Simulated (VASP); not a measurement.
## HfBe2Si2: relaxation of cell and atoms with PBE

The system is HfBe2Si2.

```xyz
5
Lattice="3.2947 -1.8926 0.0000 3.2947 1.8926 0.0000 -0.7479 0.0000 5.6957" Properties=species:S:1:pos:R:3 pbc="T T T"
Hf    0.0000    0.0000    0.0000
Be    1.4009    0.0000    3.9415
Be    4.4405    0.0000    1.7542
Si    2.2623    0.0000    1.7240
Si    3.5791    0.0000    3.9717
```

```
Program                : VASP 6.6.1
Task                   : relaxation of cell and atoms
Functional             : PBE
Potentials or basis    : VASP PAW PBE potentials, release 64 (Hf_pv, Be, Si)
Cutoff                 : 600 eV
k mesh                 : 12 × 12 × 8
Occupations            : gaussian, width 0.1 eV
Spin                   : no spin polarisation
Dipole correction      : no
Further INCAR settings : ALGO = Normal; EDIFF = 1e-07; IBRION = 2; EDIFFG = -0.01; NSW = 100; ISIF = 3
```

```yaml
Relaxed_volume: 14.22 Å³/atom
Relaxed_cell: a = 3.793 Å, b = 3.793 Å, c = 5.760 Å, α = 96.29°, β = 96.29°, γ = 59.88°
Space_group_after_relaxing_to_0.1_Å: C2/m (No. 12)
Energy_gained_by_relaxing: 0.4 meV/atom
Ionic_steps: 10
Pressure_after_relaxing: 0.0 GPa
Largest_force_after_relaxing: 0.008 eV/Å
Band_gap_on_the_k_mesh: zero (bands 11 and 12 overlap by 1.49 eV)
```

Forces on the atoms (eV/Å):
```
Hf   0.000  0.000  0.000
Be  -0.007  0.000  0.005
Be   0.007  0.000 -0.005
Si  -0.005  0.000  0.001
Si   0.005  0.000 -0.001
```

Step by step:
```tsv
step	energy change (eV)	largest force (eV/Å)	pressure (GPa)	volume (Å³)
1	0.0000	0.1095	-0.07	71.03
2	-0.0014	0.0464	0.12	70.97
3	-0.0015	0.0344	0.18	70.95
4	-0.0018	0.0271	-0.06	71.11
5	-0.0018	0.0241	-0.16	71.18
6	-0.0020	0.0163	-0.02	71.10
7	-0.0021	0.0136	0.03	71.07
8	-0.0021	0.0135	0.01	71.08
9	-0.0022	0.0135	0.00	71.09
10	-0.0022	0.0081	0.00	71.09
```

Final structure:
```
Hf Be Si
1.0
     3.28632   -1.89295    0.00517
     3.28632    1.89295    0.00517
    -0.73702    0.00000    5.71295
Hf Be Si
1 2 2
Direct
  0.00000 0.00000 0.00000
  0.29230 0.29230 0.69224
  0.70770 0.70770 0.30776
  0.37547 0.37547 0.30113
  0.62453 0.62453 0.69887
```

Levels at points of the mesh, in eV from the Fermi level:
```csv
k point,band 9,band 10,band 11,band 12,band 13,band 14
"(0.00, 0.00, 0.00)",-0.47,0.22,0.23,0.55,0.96,2.24
"(0.50, 0.00, 0.00)",-3.01,-2.66,-2.47,0.11,2.95,3.14
"(0.50, 0.50, 0.00)",-2.81,-2.17,-2.11,-0.83,3.01,3.39
"(0.00, 0.00, 0.50)",-1.72,-0.74,-0.62,0.09,0.14,1.79
"(0.50, 0.00, 0.50)",-2.60,-2.00,-1.08,1.52,1.95,2.48
"(0.50, 0.50, 0.50)",-2.01,-1.06,-0.95,-0.07,1.82,2.64
```

It took 29 min on 1 thread of Oxide Virtual Turin-like Processor, on a shared host, peak memory 0.56 GiB.

Caveat: spin-orbit coupling is left out, which moves the levels of the heavy elements.
